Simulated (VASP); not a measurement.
The system is WS3.

```
W S
1.0
     3.83317   -2.60764    0.00000
     3.83317    2.60764    0.00000
    -0.08221    0.00000    4.45553
W S
1 3
Cartesian
  3.8332 0.0000 0.0000
  5.0503 0.0000 2.2128
  2.5338 0.0000 2.2428
  0.0000 0.0000 0.0000
```

The cell was generated, and may not be a known phase.

```yaml
Program: VASP 6.6.1
Task: relaxation of cell and atoms
Functional: PBE
Potentials_or_basis: VASP PAW PBE potentials, release 64 (W_sv, S)
Cutoff: 500 eV
k_mesh: 3 × 3 × 3
Occupations: gaussian, width 0.15 eV
Spin: no spin polarisation
```

At the start: pressure -16.1 GPa; volume 22.27 Å³/atom.

Task: Where does the relaxation end?

Result: Over 20 steps the energy falls by 740.2 meV/atom and the volume is 17.46 Å³/atom (-21.6 %); space group C2/m (No. 12, to 0.1 Å) before, Cmmm (No. 65, to 0.1 Å).

The path:
| step | energy change (eV) | largest force (eV/Å) | pressure (GPa) | volume (Å³) |
| --- | --- | --- | --- | --- |
| 1 | 0.0000 | 0.6337 | -16.08 | 89.07 |
| 2 | -0.3029 | 3.7154 | 32.06 | 62.99 |
| 3 | -1.2213 | 1.2904 | 1.01 | 73.22 |
| 4 | -1.2224 | 1.3420 | 1.60 | 72.92 |
| 5 | -1.5429 | 1.7504 | 5.00 | 71.58 |
| 6 | -1.5475 | 1.6699 | 6.10 | 71.34 |
| 7 | -1.7077 | 1.2241 | 4.80 | 72.35 |
| 8 | -1.8291 | 0.7734 | 3.56 | 73.99 |
| 9 | -2.1431 | 0.5975 | -1.22 | 75.60 |
| 10 | -2.3778 | 0.2080 | -7.21 | 77.88 |
| 11 | -2.4008 | 0.2499 | -9.05 | 78.65 |
| 12 | -2.6306 | 0.2746 | -7.77 | 76.37 |
| 13 | -2.8709 | 0.3301 | -5.14 | 72.83 |
| 14 | -2.6738 | 0.6210 | 4.56 | 65.52 |
| 15 | -2.9231 | 0.3818 | -2.68 | 70.38 |
| 16 | -2.9564 | 0.1683 | 0.63 | 69.25 |
| 17 | -2.9564 | 0.1708 | 0.58 | 69.27 |
| 18 | -2.9586 | 0.1377 | 0.31 | 69.47 |
| 19 | -2.9598 | 0.1050 | -0.08 | 69.76 |
| 20 | -2.9609 | 0.0643 | -0.05 | 69.82 |

Final structure:
```yaml
crystal:
  lattice:
    - [4.48794, -2.26937, 0.02242]
    - [4.48794, 2.26937, 0.02242]
    - [-0.03176, 0.00000, 3.42765]
  atoms:
    - { symbol: W, position: [0.50000, 0.50000, 0.00000] }
    - { symbol: S, position: [0.70160, 0.70160, 0.50140] }
    - { symbol: S, position: [0.29840, 0.29840, 0.49860] }
    - { symbol: S, position: [0.00000, 0.00000, 0.00000] }
```

Caveat: the k points lie up to 0.61 Å⁻¹ apart in the final cell, too coarse for converged energies and pressures of a metal; the volume moved by over 15 % at a fixed basis, so the end points are rough; the relaxation stopped at a loose force limit of 0.08 eV/Å, so its end isn't a converged minimum.

The PBE cell relaxation behind this (4 atoms in its input) needed 5.5 min on one MPI rank of Intel Xeon (Emerald Rapids). Command: `mpirun -np 1 vasp_std > vasp.out`. The host was shared, so the time is rough.
